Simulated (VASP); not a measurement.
# Pt (Fm-3m) in VASP: single point with LDA

Aim: the single point of Pt with LDA.

Everything below comes from runs of VASP 6.6.1. Logs are shortened: lines on timing, memory, paths and dates and some standing lists are left out, and cuts for length are marked.

## (1) The cell of the first run

It takes space group Fm-3m (No. 225, cubic). Conventional cell: a = 3.922 Å, b = 3.922 Å, c = 3.922 Å, α = 90.00°, β = 90.00°, γ = 90.00°. Within 3.7 Å of Pt (site symmetry m-3m) lie 12 Pt at 2.77 Å.

## (2) Single point, LDA, non-collinear spin, zero start, spin-orbit coupling

The input, INCAR:

```
ALGO     = Normal         # electronic algorithm
EDIFF    = 1E-6           # SCF threshold, eV
ENCUT    = 500            # plane-wave cutoff, eV
GGA      = CA             # functional
GGA_COMPAT= F            
ISIF     = 2              # what is computed and relaxed
ISMEAR   = 1              # smearing method
LASPH    = T              # aspherical terms in the spheres
LCHARG   = T              # write CHGCAR
LMAXMIX  = 4              # l up to which the mixer works
LNONCOLLINEAR= T              # non-collinear magnetism
LORBIT   = 11             # projections on sites
LORBMOM  = T            
LREAL    = F              # projectors in reciprocal space
LSORBIT  = T              # spin-orbit coupling
LVHAR    = T            
LWAVE    = F              # write WAVECAR
MAGMOM   = 0 0 0          # initial moments
NBANDS   = 21             # bands
NELM     = 200            # most SCF steps
PREC     = Accurate       # precision mode
SIGMA    = 0.1            # smearing width, eV
```

The input, KPOINTS:

```
k-points
0
Gamma
  12 12 12
```

The input, POSCAR:

```
Pt
1.0
    0.0000000000      1.9609000000      1.9609000000
    1.9609000000      0.0000000000      1.9609000000
    1.9609000000      1.9609000000      0.0000000000
Pt
1
Direct
    0.0000000000      0.0000000000      0.0000000000
```

Potentials or basis: VASP PAW LDA potentials, release 64 (Pt).

Command:

```sh
$ cat potpaw_LDA.64/Pt/POTCAR > POTCAR
$ mpirun -np 1 vasp_ncl > vasp.out
```

OUTCAR:

```text
EDIFF = 1E-6
   ENCUT = 500
   GGA = CA
   ISIF = 2
   ISMEAR = 1
   LASPH = T
   LNONCOLLINEAR = T
   LORBIT = 11
   LREAL = F
   LSORBIT = T
   NELM = 200
   PREC = Accurate

 ion  position               nearest neighbor table
   1  0.000  0.000  0.000-

  LATTYP: Found a face centered cubic cell.
 ALAT       =     3.9218000000

  Lattice vectors:

 A1 = (   0.0000000000,   1.9609000000,   1.9609000000)
 A2 = (   1.9609000000,   0.0000000000,   1.9609000000)
 A3 = (   1.9609000000,   1.9609000000,   0.0000000000)

Analysis of symmetry for initial positions (statically):
=====================================================================
 Subroutine PRICEL returns:
 Original cell was already a primitive cell.

 Routine SETGRP: Setting up the symmetry group for a
 face centered cubic supercell.

 Subroutine GETGRP returns: Found 48 space group operations
 (whereof 48 operations were pure point group operations)
 out of a pool of 48 trial point group operations.

The static configuration has the point symmetry O_h .

Analysis of symmetry for dynamics (positions and initial velocities):
=====================================================================
 Subroutine PRICEL returns:
 Original cell was already a primitive cell.

 Routine SETGRP: Setting up the symmetry group for a
 face centered cubic supercell.

 Subroutine GETGRP returns: Found 48 space group operations
 (whereof 48 operations were pure point group operations)
 out of a pool of 48 trial point group operations.

The dynamic configuration has the point symmetry O_h .

Analysis of structural, dynamic, and magnetic symmetry:
=====================================================================
 Subroutine PRICEL returns:
 Original cell was already a primitive cell.

 Routine SETGRP: Setting up the symmetry group for a
 face centered cubic supercell.

 Subroutine GETGRP returns: Found 48 space group operations
 (whereof 48 operations were pure point group operations)
 out of a pool of 48 trial point group operations.

The overall configuration has the point symmetry O_h .

 Subroutine INISYM returns: Found 48 space group operations
 (whereof 48 operations are pure point group operations),
 and found     1 'primitive' translations

----------------------------------------------------------------------------------------

                                     Primitive cell

  volume of cell :      15.0798

  direct lattice vectors                    reciprocal lattice vectors
     0.000000000  1.960900000  1.960900000    -0.254984956  0.254984956  0.254984956
     1.960900000  0.000000000  1.960900000     0.254984956 -0.254984956  0.254984956
     1.960900000  1.960900000  0.000000000     0.254984956  0.254984956 -0.254984956

  length of vectors
     2.773131374  2.773131374  2.773131374     0.441646899  0.441646899  0.441646899

  position of ions in fractional coordinates (direct lattice)
     0.000000000  0.000000000  0.000000000

  ion indices of the primitive-cell ions
   primitive index   ion index
                 1           1

----------------------------------------------------------------------------------------

 KPOINTS: k-points

Automatic generation of k-mesh.
 Grid dimensions read from file:
 generate k-points for:   12   12   12

 Generating k-lattice:

  Cartesian coordinates                     Fractional coordinates (reciprocal lattice)
    -0.021248746  0.021248746  0.021248746     0.083333333  0.000000000  0.000000000
     0.021248746 -0.021248746  0.021248746     0.000000000  0.083333333  0.000000000
     0.021248746  0.021248746 -0.021248746     0.000000000  0.000000000  0.083333333

  Length of vectors
     0.036803908  0.036803908  0.036803908

  Shift w.r.t. Gamma in fractional coordinates (k-lattice)
     0.000000000  0.000000000  0.000000000

 Subroutine IBZKPT returns following result:
 ===========================================

 Found     72 irreducible k-points:

 Following reciprocal coordinates:
            Coordinates               Weight
  0.000000  0.000000  0.000000      1.000000
  0.083333  0.000000  0.000000      8.000000
  0.166667  0.000000  0.000000      8.000000
  0.250000  0.000000  0.000000      8.000000
  0.333333  0.000000  0.000000      8.000000
  0.416667  0.000000  0.000000      8.000000
[... 16 lines left out ...]
  0.500000  0.166667  0.000000     24.000000
 -0.416667  0.166667  0.000000     24.000000
 [... further k-points ...]
   k-points           NKPTS =     72   k-points in BZ     NKDIM =     72   number of bands    NBANDS=     21
   number of dos      NEDOS =    301   number of ions     NIONS =      1
   total plane-waves  NPLWV =   8000
   dimension x,y,z NGX =    20 NGY =   20 NGZ =   20
   dimension x,y,z NGXF=    40 NGYF=   40 NGZF=   40
   ions per type =               1
   NGX,Y,Z   is equivalent  to a cutoff of  11.99, 11.99, 11.99 a.u.
   NGXF,Y,Z  is equivalent  to a cutoff of  23.98, 23.98, 23.98 a.u.
 SYSTEM =  unknown system
   PREC   = accura    normal or accurate (medium, high low for compatibility)
   ISTART =      0    job   : 0-new  1-cont  2-samecut
   ICHARG =      2    charge: 1-file 2-atom 10-const
   ISPIN  =      1    spin polarized calculation?
   LNONCOLLINEAR =      T non collinear calculations
   LSORBIT =      T    spin-orbit coupling
   LASPH  =      T    aspherical Exc in radial PAW
   ENCUT  =  500.0 eV  36.75 Ry    6.06 a.u.   5.06  5.06  5.06*2*pi/ulx,y,z
   NELM   =    200;   NELMIN=  2; NELMDL= -5     # of ELM steps
   EDIFF  = 0.1E-05   stopping-criterion for ELM
   LREAL  =      F    real-space projection
   EDIFFG = 0.1E-04   stopping-criterion for IOM
   NSW    =      0    number of steps for IOM
   IBRION =     -1    ionic relax: 0-MD 1-quasi-New 2-CG
   NFREE  =      0    steps in history (QN), initial steepest desc. (CG)
   ISIF   =      2    stress and relaxation
   ISYM   =      2    0-nonsym 1-usesym 2-fastsym
   POTIM  = 0.5000    time-step for ionic-motion
   TEBEG  =    0.0;   TEEND  =   0.0 temperature during run
   PSTRESS=    0.0 pullay stress
   NELECT =      10.0000    total number of electrons
   NUPDOWN=      -1.0000    fix difference up-down
   EMIN   =  10.00;   EMAX   =-10.00  energy-range for DOS
   EFERMI =   0.00;   METHOD = LEGACY
   ISMEAR =     1;   SIGMA  =   0.10  broadening in eV -4-tet -1-fermi 0-gaus
   EFERMI_NEDOS =   21; number of points for ismear=-14 and -15
   IALGO  =     38    algorithm
   IMIX   =      4    mixing-type and parameters
     AMIX     =   0.40;   BMIX     =  1.00
     AMIX_MAG =   1.60;   BMIX_MAG =  1.00
  volume/ion in A,a.u.               =      15.08       101.76
  Fermi-wavevector in a.u.,A,eV,Ry     =   1.427609  2.697791 27.729605  2.038068
  Thomas-Fermi vector in A             =   2.547760
   LORBIT       =     11    0 simple, 1 ext, 2 COOP (PROOUT), +10 PAW based schemes
   GGA     = CA    functional components
   LHFCALC =     F    Hartree Fock is set to
   AEXX    =    0.0000 exact exchange contribution
   IVDW    =     0    specifies the selected vdW correction
   LEPSILON=     F    determine dielectric tensor
   LRPA    =     F    only Hartree local field effects (RPA)
 Methfessel and Paxton  Order N= 1 SIGMA  =   0.10
  energy-cutoff  :      500.00
  volume of cell :       15.08
 maximum number of plane-waves:       784
   NGX = 11   NGY = 11   NGZ = 11

 number of electron      10.0000000 magnetization       0.0000000      0.0000000      0.0000000

 number of electron      10.0000001 magnetization      -0.0000000      0.0000000     -0.0000000

 number of electron      10.0000001 magnetization       0.0000000     -0.0000000      0.0000000

 Free energy of the ion-electron system (eV)
  ---------------------------------------------------
  ext. energy  EPLUGINS =         0.00000000
  ---------------------------------------------------
  free energy    TOTEN  =        -7.90503184 eV

  energy without entropy =       -7.90448043  energy(sigma->0) =       -7.90484804

 E-fermi :  11.1791     XC(G=0): -13.6901

 val. band max:       11.1788600306   @ k =  -0.2500   0.4167   0.1667
 cond. band min:      11.1898440148   @ k =  -0.4167   0.4167   0.1667
 fundamental gap:      0.0109839842
 Fermi energy:        11.1790758732

 k-point     1 :       0.0000    0.0000    0.0000
  band No.  band energies     occupation
      1       0.8966      1.00000
      2       0.8966      1.00000
      3       6.8634      1.00000
      4       6.8634      1.00000
      5       6.8634      1.00000
      6       6.8634      1.00000
[... 13 lines left out ...]
     20      30.8686      0.00000
     21      36.1411      0.00000

 k-point     2 :       0.0833    0.0000    0.0000
  band No.  band energies     occupation
      1       1.1730      1.00000
      2       1.1730      1.00000
      3       6.8357      1.00000
      4       6.8357      1.00000
      5       6.9286      1.00000
      6       6.9286      1.00000
[... 13 lines left out ...]
     20      31.2933      0.00000
     21      37.3986      0.00000

 k-point     3 :       0.1667    0.0000    0.0000
  band No.  band energies     occupation
      1       1.9389      1.00000
      2       1.9389      1.00000
      3       6.7241      1.00000
      4       6.7241      1.00000
      5       7.0436      1.00000
      6       7.0436      1.00000
[... 13 lines left out ...]
     20      32.4835      0.00000
     21      35.7297      0.00000
[... 457 lines left out ...]
 k-point    23 :       0.5000    0.1667    0.0000
  band No.  band energies     occupation
      1       4.4844      1.00000
      2       4.4844      1.00000
      3       6.4895      1.00000
      4       6.4895      1.00000
      5       7.6631      1.00000
      6       7.6631      1.00000
[... 13 lines left out ...]
     20      29.3154      0.00000
     21      38.4124      0.00000

 k-point    24 :      -0.4167    0.1667    0.0000
  band No.  band energies     occupation
      1       4.5408      1.00000
      2       4.5408      1.00000
      3       6.4854      1.00000
      4       6.4854      1.00000
      5       7.8527      1.00000
      6       7.8527      1.00000
[... 13 lines left out ...]
     20      29.7977      0.00000
     21      37.9768      0.00000

 [... further k-points ...]
[... 5 lines left out ...]
  --------------------------------------------------------------------------------------
  -------------------------------------------------------------------------------------
  Total       -0.4608001     -0.4608001     -0.4608001     -0.0000000     -0.0000000      0.0000000
  in kB      -48.9583525    -48.9583525    -48.9583525     -0.0000000     -0.0000000      0.0000000
  external PRESSURE =     -48.9583525 kB  Pullay stress =       0.0000000 kB

 VOLUME and BASIS-vectors are now :
 -----------------------------------------------------------------------------
  energy-cutoff  :      500.00
  volume of cell :       15.08
      direct lattice vectors                 reciprocal lattice vectors
     0.000000000  1.960900000  1.960900000    -0.254984956  0.254984956  0.254984956
     1.960900000  0.000000000  1.960900000     0.254984956 -0.254984956  0.254984956
     1.960900000  1.960900000  0.000000000     0.254984956  0.254984956 -0.254984956

 POSITION                                       TOTAL-FORCE (eV/Angst)
 -----------------------------------------------------------------------------------
      0.00000      0.00000      0.00000         0.000000     -0.000000     -0.000000
 -----------------------------------------------------------------------------------
    total drift:                                0.000000      0.000000      0.000000

  FREE ENERGIE OF THE ION-ELECTRON SYSTEM (eV)
  ---------------------------------------------------
  free  energy   TOTEN  =        -7.9050318405 eV

  energy  without entropy=       -7.9044804343  energy(sigma->0) =       -7.90484804

 orbital moment (x)

 # of ion     p       d       tot
 ----------------------------------------
  1         0.000  -0.000  -0.000
 ----------------------------------------
            0.000  -0.000  -0.000

 orbital moment (y)

 # of ion     p       d       tot
 ----------------------------------------
  1         0.000  -0.000  -0.000
 ----------------------------------------
            0.000  -0.000  -0.000

 orbital moment (z)

 # of ion     p       d       tot
 ----------------------------------------
  1         0.000  -0.000  -0.000
 ----------------------------------------
            0.000  -0.000  -0.000

 Spin-Orbit-Coupling matrix elements

 Ion:    1  E_soc:     -0.7930230
 l=   1
     0.0000000    -0.0341669    -0.0341669
    -0.0341669     0.0000000    -0.0341669
    -0.0341669    -0.0341669     0.0000000
 l=   2
     0.0000000    -0.0168719     0.0000000    -0.0168719    -0.0811317
    -0.0168719     0.0000000    -0.0608488    -0.0168719    -0.0202829
     0.0000000    -0.0608488     0.0000000    -0.0608488     0.0000000
    -0.0168719    -0.0168719    -0.0608488     0.0000000    -0.0202829
    -0.0811317    -0.0202829     0.0000000    -0.0202829     0.0000000
 l=   3
     0.0000000     0.0000000     0.0000000     0.0000000     0.0000000     0.0000000     0.0000000
     0.0000000     0.0000000     0.0000000     0.0000000     0.0000000     0.0000000     0.0000000
     0.0000000     0.0000000     0.0000000     0.0000000     0.0000000     0.0000000     0.0000000
     0.0000000     0.0000000     0.0000000     0.0000000     0.0000000     0.0000000     0.0000000
     0.0000000     0.0000000     0.0000000     0.0000000     0.0000000     0.0000000     0.0000000
     0.0000000     0.0000000     0.0000000     0.0000000     0.0000000     0.0000000     0.0000000
     0.0000000     0.0000000     0.0000000     0.0000000     0.0000000     0.0000000     0.0000000

 total charge

# of ion       s       p       d       tot
------------------------------------------
    1        0.643   0.629   8.033   9.305

 magnetization (x)

# of ion       s       p       d       tot
------------------------------------------
    1       -0.000   0.000   0.000  -0.000

 magnetization (y)

# of ion       s       p       d       tot
------------------------------------------
    1        0.000   0.000   0.000   0.000

 magnetization (z)

# of ion       s       p       d       tot
------------------------------------------
    1        0.000   0.000  -0.000   0.000
```

Run time: 25 s. Hardware: 1 thread of Intel Xeon (Emerald Rapids), shared host; peak memory 0.16 GiB.

What came out:

```
Free energy                                           : -7.9050 eV
Pressure                                              : -4.9 GPa
Net moment                                            : 0.00 μB per cell
Valence electrons inside the program's atomic spheres : Pt 9.30
```

Moments on the atoms (μB; x, y, z):
```
Pt  0.00 0.00 0.00
```

Caveat: the cell stands under tension.
